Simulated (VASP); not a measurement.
# InAs (F-43m) in VASP: single point with PBE-based screened hybrid with 5 % exact exchange

Aim: the single point of InAs with PBE-based screened hybrid with 5 % exact exchange.

Everything below comes from runs of VASP 6.6.1. Logs are shortened: lines on timing, memory, paths and dates and some standing lists are left out, and cuts for length are marked.

### Step 1. The cell of the first run

The structure is cubic, space group F-43m (No. 216). Conventional cell: a = 6.036 Å, b = 6.036 Å, c = 6.036 Å, α = 90.00°, β = 90.00°, γ = 90.00°. In (site symmetry -43m) has 4 As at 2.61 Å within 3.4 Å. As (site symmetry -43m) has 4 In at 2.61 Å within 3.4 Å.

### Step 2. Single point, PBE-based screened hybrid with 5 % exact exchange

File POSCAR:

```
InAs
1.0
    4.2680970000      0.0000000000      0.0000000000
    2.1340485000      3.6962804278      0.0000000000
    2.1340485000      1.2320934759      3.4848866076
In As
1 1
Direct
    0.0000000000      0.0000000000      0.0000000000
    0.2500000000      0.2500000000      0.2500000000
```

File INCAR.step1:

```
  PREC = Accurate
  ENCUT = 400
  EDIFF = 1E-5
  ISMEAR = 0
  SIGMA = 0.01
  LREAL = F
  LASPH = T
  NELM = 120
  ALGO = Normal
  ISIF = 2
  LWAVE = T
  LCHARG = F
  NBANDS = 16
  GGA = PE
  GGA_COMPAT = F
```

File INCAR.step2:

```
  PREC = Accurate
  ENCUT = 400
  EDIFF = 1E-6
  ISMEAR = 0
  SIGMA = 0.01
  LREAL = F
  LASPH = T
  NELM = 120
  ALGO = Normal
  ISIF = 2
  LWAVE = F
  LCHARG = F
  GGA = PE
  LHFCALC = T
  AEXX = 0.05
  HFSCREEN = 0.20786987370883472
  PRECFOCK = Normal
  NBANDS = 16
  ISTART = 1
  GGA_COMPAT = F
```

File KPOINTS:

```
regular mesh
0
Gamma
  4 4 4
```

Potentials or basis: VASP PAW PBE potentials, release 64 (In_d, As).

The run is started by

```console
$ cat potpaw_PBE.64/In_d/POTCAR potpaw_PBE.64/As/POTCAR > POTCAR
$ cp INCAR.step1 INCAR
$ mpirun -np 1 vasp_std > vasp.out
$ cp INCAR.step2 INCAR
$ mpirun -np 1 vasp_std > vasp.out
```

OUTCAR:

```text
PREC = Accurate
   ENCUT = 400
   EDIFF = 1E-6
   ISMEAR = 0
   LREAL = F
   LASPH = T
   NELM = 120
   ISIF = 2
   GGA = PE
   LHFCALC = T
   AEXX = 0.05
   HFSCREEN = 0.20786987370883472
   PRECFOCK = Normal
   ISTART = 1

 ion  position               nearest neighbor table
   1  0.000  0.000  0.000-   2 2.61   2 2.61   2 2.61   2 2.61
   2  0.250  0.250  0.250-   1 2.61   1 2.61   1 2.61   1 2.61

  LATTYP: Found a face centered cubic cell.
 ALAT       =     6.0360006629

  Lattice vectors:

 A1 = (   4.2680970000,   0.0000000000,   0.0000000000)
 A2 = (   2.1340485000,   3.6962804278,   0.0000000000)
 A3 = (   2.1340485000,   1.2320934759,   3.4848866076)

Analysis of symmetry for initial positions (statically):
=====================================================================
 Subroutine PRICEL returns:
 Original cell was already a primitive cell.

 Routine SETGRP: Setting up the symmetry group for a
 face centered cubic supercell.

 Subroutine GETGRP returns: Found 24 space group operations
 (whereof 24 operations were pure point group operations)
 out of a pool of 48 trial point group operations.

The static configuration has the point symmetry T_d .

Analysis of symmetry for dynamics (positions and initial velocities):
=====================================================================
 Subroutine PRICEL returns:
 Original cell was already a primitive cell.

 Routine SETGRP: Setting up the symmetry group for a
 face centered cubic supercell.

 Subroutine GETGRP returns: Found 24 space group operations
 (whereof 24 operations were pure point group operations)
 out of a pool of 48 trial point group operations.

The dynamic configuration has the point symmetry T_d .

 Subroutine INISYM returns: Found 24 space group operations
 (whereof 24 operations are pure point group operations),
 and found     1 'primitive' translations

----------------------------------------------------------------------------------------

                                     Primitive cell

  volume of cell :      54.9779

  direct lattice vectors                    reciprocal lattice vectors
     4.268097000  0.000000000  0.000000000     0.234296456 -0.135271122 -0.095651128
     2.134048500  3.696280428  0.000000000     0.000000000  0.270542244 -0.095651128
     2.134048500  1.232093476  3.484886608     0.000000000  0.000000000  0.286953383

  length of vectors
     4.268097000  4.268097000  4.268097000     0.286953383  0.286953383  0.286953383

  position of ions in fractional coordinates (direct lattice)
     0.000000000  0.000000000  0.000000000
     0.250000000  0.250000000  0.250000000

  ion indices of the primitive-cell ions
   primitive index   ion index
                 1           1
                 2           2

----------------------------------------------------------------------------------------

 KPOINTS: regular mesh

Automatic generation of k-mesh.
 Grid dimensions read from file:
 generate k-points for:    4    4    4

 Generating k-lattice:

  Cartesian coordinates                     Fractional coordinates (reciprocal lattice)
     0.058574114 -0.033817780 -0.023912782     0.250000000  0.000000000  0.000000000
     0.000000000  0.067635561 -0.023912782     0.000000000  0.250000000  0.000000000
     0.000000000  0.000000000  0.071738346     0.000000000  0.000000000  0.250000000

  Length of vectors
     0.071738346  0.071738346  0.071738346

  Shift w.r.t. Gamma in fractional coordinates (k-lattice)
     0.000000000  0.000000000  0.000000000

 Subroutine IBZKPT returns following result:
 ===========================================

 Found      8 irreducible k-points:

 Following reciprocal coordinates:
            Coordinates               Weight
  0.000000  0.000000  0.000000      1.000000
  0.250000  0.000000 -0.000000      8.000000
  0.500000  0.000000 -0.000000      4.000000
  0.250000  0.250000  0.000000      6.000000
  0.500000  0.250000 -0.000000     24.000000
 -0.250000  0.250000  0.000000     12.000000
  0.500000  0.500000  0.000000      3.000000
 -0.250000  0.500000  0.250000      6.000000
   k-points           NKPTS =      8   k-points in BZ     NKDIM =     64   number of bands    NBANDS=     16
   number of dos      NEDOS =    301   number of ions     NIONS =      2
   total plane-waves  NPLWV =  21952
   dimension x,y,z NGX =    28 NGY =   28 NGZ =   28
   dimension x,y,z NGXF=    56 NGYF=   56 NGZF=   56
   ions per type =               1   1
   NGX,Y,Z   is equivalent  to a cutoff of  10.91, 10.91, 10.91 a.u.
   NGXF,Y,Z  is equivalent  to a cutoff of  21.81, 21.81, 21.81 a.u.
 SYSTEM =  unknown system
   PREC   = accura    normal or accurate (medium, high low for compatibility)
   ISTART =      1    job   : 0-new  1-cont  2-samecut
   ICHARG =      0    charge: 1-file 2-atom 10-const
   ISPIN  =      1    spin polarized calculation?
   LNONCOLLINEAR =      F non collinear calculations
   LSORBIT =      F    spin-orbit coupling
   LASPH  =      T    aspherical Exc in radial PAW
   ENCUT  =  400.0 eV  29.40 Ry    5.42 a.u.   6.96  6.96  6.96*2*pi/ulx,y,z
   NELM   =    120;   NELMIN=  2; NELMDL=  0     # of ELM steps
   EDIFF  = 0.1E-05   stopping-criterion for ELM
   LREAL  =      F    real-space projection
   EDIFFG = 0.1E-04   stopping-criterion for IOM
   NSW    =      0    number of steps for IOM
   IBRION =     -1    ionic relax: 0-MD 1-quasi-New 2-CG
   NFREE  =      0    steps in history (QN), initial steepest desc. (CG)
   ISIF   =      2    stress and relaxation
   ISYM   =      3    0-nonsym 1-usesym 2-fastsym
   POTIM  = 0.5000    time-step for ionic-motion
   TEBEG  =    0.0;   TEEND  =   0.0 temperature during run
   PSTRESS=    0.0 pullay stress
   NELECT =      18.0000    total number of electrons
   NUPDOWN=      -1.0000    fix difference up-down
   EMIN   =  10.00;   EMAX   =-10.00  energy-range for DOS
   EFERMI =   0.00;   METHOD = LEGACY
   ISMEAR =     0;   SIGMA  =   0.01  broadening in eV -4-tet -1-fermi 0-gaus
   EFERMI_NEDOS =   21; number of points for ismear=-14 and -15
   IALGO  =     38    algorithm
   IMIX   =      1    mixing-type and parameters
     AMIX     =   0.40;   BMIX     =  1.00
     AMIX_MAG =   1.60;   BMIX_MAG =  1.00
  volume/ion in A,a.u.               =      27.49       185.50
  Fermi-wavevector in a.u.,A,eV,Ry     =   1.128331  2.132236 17.321986  1.273130
  Thomas-Fermi vector in A             =   2.265020
   LORBIT       =      0    0 simple, 1 ext, 2 COOP (PROOUT), +10 PAW based schemes
   GGA     = PE    functional components
   LHFCALC =     T    Hartree Fock is set to
   PRECFOCK=normal    Normal, Fast or Accurate (Low or Medium for compatibility)
   ENCUT4O =  -1.0   cutoff for four orbital integrals eV
   NKREDX  =     1    reduce k-point grid by
   NKREDY  =     1    reduce k-point grid by
   NKREDZ  =     1    reduce k-point grid by
   AEXX    =    0.0500 exact exchange contribution
   HFSCREEN=    0.2079 screening length (either q_TF or 0.3 A-1)
   HFSCREENC=   0.2079 screening length for correlation (either q_TF or 0.3 A-1)
   ENCUTFOCK=  -1.0 apply spherical cutoff to Coloumb kernel
   IVDW    =     0    specifies the selected vdW correction
   LEPSILON=     F    determine dielectric tensor
   LRPA    =     F    only Hartree local field effects (RPA)
 non-spin polarized calculation
 Gauss-broadening in eV      SIGMA  =   0.01
  energy-cutoff  :      400.00
  volume of cell :       54.98
 maximum number of plane-waves:      1008
  NGX = 24; NGY = 24; NGZ = 24

 number of electron      18.0000016 magnetization

 Free energy of the ion-electron system (eV)
  ---------------------------------------------------
  ext. energy  EPLUGINS =         0.00000000
  ---------------------------------------------------
  free energy    TOTEN  =        -7.82372669 eV

  energy without entropy =       -7.82348566  energy(sigma->0) =       -7.82360617

 E-fermi :   4.5256     XC(G=0):  -8.7957

 val. band max:        4.5225093943   @ k =   0.0000   0.0000   0.0000
 cond. band min:       5.6105045670   @ k =   0.5000   0.0000  -0.0000
 fundamental gap:      1.0879951727
 Fermi energy:         4.5255543519

 k-point     1 :       0.0000    0.0000    0.0000
  band No.  band energies     occupation
      1     -10.2627      2.00000
      2     -10.2627      2.00000
      3     -10.2627      2.00000
      4     -10.1347      2.00000
      5     -10.1347      2.00000
      6      -7.6129      2.00000
[... 8 lines left out ...]
     15      14.3779      0.00000
     16      14.3779      0.00000

 k-point     2 :       0.2500    0.0000   -0.0000
  band No.  band energies     occupation
      1     -10.3268      2.00000
      2     -10.2440      2.00000
      3     -10.2440      2.00000
      4     -10.1334      2.00000
      5     -10.1334      2.00000
      6      -6.9920      2.00000
[... 8 lines left out ...]
     15      13.2415      0.00000
     16      13.2415      0.00000

 k-point     3 :       0.5000    0.0000   -0.0000
  band No.  band energies     occupation
      1     -10.3841      2.00000
      2     -10.2307      2.00000
      3     -10.2307      2.00000
      4     -10.1265      2.00000
      5     -10.1265      2.00000
      6      -6.0942      2.00000
[... 8 lines left out ...]
     15      15.4872      0.00000
     16      15.4872      0.00000

 k-point     4 :       0.2500    0.2500    0.0000
  band No.  band energies     occupation
      1     -10.3629      2.00000
      2     -10.2221      2.00000
      3     -10.2221      2.00000
      4     -10.1525      2.00000
      5     -10.1232      2.00000
      6      -6.7866      2.00000
[... 8 lines left out ...]
     15      15.0406      0.00000
     16      15.7910      0.00000

 k-point     5 :       0.5000    0.2500   -0.0000
  band No.  band energies     occupation
      1     -10.4073      2.00000
      2     -10.2122      2.00000
      3     -10.2033      2.00000
      4     -10.1505      2.00000
      5     -10.1213      2.00000
      6      -5.8576      2.00000
[... 8 lines left out ...]
     15      15.7521      0.00000
     16      16.2656      0.00000

 k-point     6 :      -0.2500    0.2500    0.0000
  band No.  band energies     occupation
      1     -10.3813      2.00000
      2     -10.2241      2.00000
      3     -10.2204      2.00000
      4     -10.1367      2.00000
      5     -10.1323      2.00000
      6      -6.1845      2.00000
[... 8 lines left out ...]
     15      14.5099      0.00000
     16      16.3409      0.00000

 k-point     7 :       0.5000    0.5000    0.0000
  band No.  band energies     occupation
      1     -10.4437      2.00000
      2     -10.1797      2.00000
      3     -10.1797      2.00000
      4     -10.1737      2.00000
      5     -10.1116      2.00000
      6      -5.5307      2.00000
[... 8 lines left out ...]
     15      16.2081      0.00000
     16      16.9518      0.00000

 k-point     8 :      -0.2500    0.5000    0.2500
  band No.  band energies     occupation
      1     -10.4197      2.00000
      2     -10.2120      2.00000
      3     -10.1869      2.00000
      4     -10.1505      2.00000
      5     -10.1261      2.00000
      6      -5.4774      2.00000
[... 8 lines left out ...]
     15      16.4361      0.00000
     16      16.5056      0.00000

------------------------ aborting loop because EDIFF is reached ----------------------------------------

  FORCE on cell =-STRESS in cart. coord.  units (eV):
  Direction    XX          YY          ZZ          XY          YZ          ZX
  --------------------------------------------------------------------------------------
  -------------------------------------------------------------------------------------
  Total        1.4997776      1.4997776      1.4997776      0.0000000     -0.0000000     -0.0000000
  in kB       43.7068585     43.7068585     43.7068585      0.0000000     -0.0000000     -0.0000000
  external PRESSURE =      43.7068585 kB  Pullay stress =       0.0000000 kB

 VOLUME and BASIS-vectors are now :
 -----------------------------------------------------------------------------
  energy-cutoff  :      400.00
  volume of cell :       54.98
      direct lattice vectors                 reciprocal lattice vectors
     4.268097000  0.000000000  0.000000000     0.234296456 -0.135271122 -0.095651128
     2.134048500  3.696280428  0.000000000     0.000000000  0.270542244 -0.095651128
     2.134048500  1.232093476  3.484886608     0.000000000  0.000000000  0.286953383

 POSITION                                       TOTAL-FORCE (eV/Angst)
 -----------------------------------------------------------------------------------
      0.00000      0.00000      0.00000        -0.000000      0.000000     -0.000000
      2.13405      1.23209      0.87122         0.000000     -0.000000      0.000000
 -----------------------------------------------------------------------------------
    total drift:                                0.000040      0.000036      0.000020

  FREE ENERGIE OF THE ION-ELECTRON SYSTEM (eV)
  ---------------------------------------------------
  free  energy   TOTEN  =        -7.8237266899 eV

  energy  without entropy=       -7.8234856550  energy(sigma->0) =       -7.82360617
```

Wall time 3.9 min (1 thread of Intel Xeon (Emerald Rapids), shared host); peak memory 0.26 GiB.

Results:

```yaml
Free_energy: -7.8237 eV
Pressure: 4.4 GPa
Band_gap_on_the_k_mesh: zero (filled and empty bands touch)
```

Caveat: the k points lie up to 0.45 Å⁻¹ apart; the PAW data sets were made with another functional, which shifts forces and pressure a little; spin-orbit coupling is left out, which moves the levels of the heavy elements.

The gap in the log of VASP goes by the Fermi energy; the results here count the filled bands.